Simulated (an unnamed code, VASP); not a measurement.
# One calculation of Ba, two programs

```xyz
4
Lattice="2.5299 -8.0255 0.0000 2.5299 8.0255 0.0000 0.0000 0.0000 6.6956" Properties=species:S:1:pos:R:3 pbc="T T T"
Ba    2.5299    6.4525    6.0930
Ba    2.5299   -1.5730    3.9504
Ba    2.5299   -6.4525    0.6026
Ba    2.5299    1.5730    2.7452
```

Alike in both runs: task single point; functional PBE; k mesh 4 × 4 × 4; occupations gaussian, width 0.1 eV; no spin polarisation.

|  | VASP | unnamed code |
| --- | --- | --- |
| version | VASP 6.6.1 | unnamed code |
| potentials or method | VASP PAW PBE potentials, release 64 (Ba_sv) | scalar-relativistic, plane waves, PAW |
| plane-wave cutoff (eV) | 520 | 420 |
| valence electrons in the cell | 40 | 40 |

The unnamed code gave:

* gap on the k mesh at the Fermi level (eV): none
* pressure (GPa): 0.0
* traceless stress, the component that is largest in VASP (GPa): 0.27
* rms of the force components (eV/Å): 0.787

Problem. Estimate VASP's values.

Solution. gap on the k mesh at the Fermi level (eV): none; pressure (GPa): 0.3; traceless stress, the component that is largest in VASP (GPa): 0.36; rms of the force components (eV/Å): 0.838.

Atom by atom the forces differ by 0.053 eV/Å (rms over components). A gap of «none» marks a metal or a gap that the smearing closes.

Neither program's run includes spin-orbit coupling.
